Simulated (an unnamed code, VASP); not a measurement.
## One calculation of InPd, two programs

```
In Pd
1.0
     3.41196    0.00000    0.00000
     0.00000    3.41196    0.00000
     0.00000    0.00000    3.41196
In Pd
1 1
Direct
  0.00000 0.00000 0.00000
  0.50000 0.50000 0.50000
```

Alike in both runs: task single point; functional PBE; k mesh 14 × 14 × 14; occupations gaussian, width 0.1 eV; no spin polarisation.

|  | VASP | unnamed code |
| --- | --- | --- |
| version | VASP 6.6.1 | unnamed code |
| potentials or method | VASP PAW PBE potentials, release 64 (In_d, Pd), cutoff 520 eV | scalar-relativistic, plane waves, PAW |
| valence electrons in the cell | 23 | 31 |

The unnamed code gave:

* gap on the k mesh at the Fermi level (eV): none
* pressure (GPa): -7.9

Problem. What did VASP give for the same quantities?

Solution. gap on the k mesh at the Fermi level (eV): none; pressure (GPa): -8.0.

A gap of «none» marks a metal or a gap that the smearing closes. With one functional, cell and mesh, what is left measures potentials, basis and numerics. VASP's potentials hold 23 valence electrons a cell and the unnamed code's 31, so a difference there can come from the potentials and not from the codes.

How long it took:

|  | VASP | unnamed code |
| --- | --- | --- |
| wall time | not given | 2.3 s |
| run on | 1 core | 1 thread |
| processor | Intel Xeon 8259CL | Intel Xeon 6975P-C (Granite Rapids) |
| launch command | `mpirun -np 1 vasp_std > vasp.out` | `dft run input.yaml --threads 1 --pin off --max-ram 2560MiB --backend cpu --events-out ev --progress --plain --runs-dir out` |

Each time is that of a single run on a shared host, so it is rough. A time includes anything else that the run computed. The unnamed code was a development build. These times show the scale of the cost.
